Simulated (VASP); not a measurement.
Input of a VASP 6.6.1 run:

The input INCAR:

```
SYSTEM = Al2GaP3
PREC = Accurate
ENCUT = 500
EDIFF = 1E-6
ISMEAR = 0
SIGMA = 0.2
LREAL = .False.
LASPH = .True.
NELM = 120
ALGO = Normal
ISIF = 2
LWAVE = .False.
LCHARG = .False.
GGA = PE
NBANDS = 26
GGA_COMPAT = .False.
```

Contents of KPOINTS:

```
Automatic mesh
0
Gamma
  4 4 3
  0 0 0
```

Contents of POSCAR:

```
Al2GaP3
1.0
    2.8665043159      0.0000000000      0.0000000000
    0.0000000000      3.6742488163      0.0000000000
    0.0000000000      0.0000000000      9.3207267205
Al Ga P
2 1 3
Direct
    0.0000000000      0.5000000000     -0.0086676247
    0.0000000000      0.0000000000      0.5303304010
    0.5000000000      0.5000000000      0.3299765072
    0.5000000000      0.0000000000      0.8633788476
    0.5000000000      0.0000000000      0.1430059033
    0.5000000000      0.5000000000      0.6419749155
```

Potentials or basis: VASP PAW PBE potentials, release 64 (Al, Ga_d, P).

Run with:

```bash
$ cat potpaw_PBE.64/Al/POTCAR potpaw_PBE.64/Ga_d/POTCAR potpaw_PBE.64/P/POTCAR > POTCAR
$ mpirun -np 1 vasp_std > vasp.out
```

Problem. What does it give for the band gap on the k mesh?

Solution. Zero (bands 17 and 18 overlap by 4.38 eV).

Problem. Estimate the pressure.

Solution. 0.3 GPa.

Problem. What does it give for the largest force?

Solution. 0.023 eV/Å.

Stress tensor (GPa, compression positive):
```
0.16 0.00 0.00
0.00 0.27 0.00
0.00 0.00 0.59
```

Caveat: the k points lie up to 0.55 Å⁻¹ apart, too coarse for converged energies and pressures of a metal.

Time and hardware: the PBE single point behind this (6 atoms in its input) took 21 s of wall time on one MPI rank of Intel Xeon 8481C. The host was shared with other jobs.
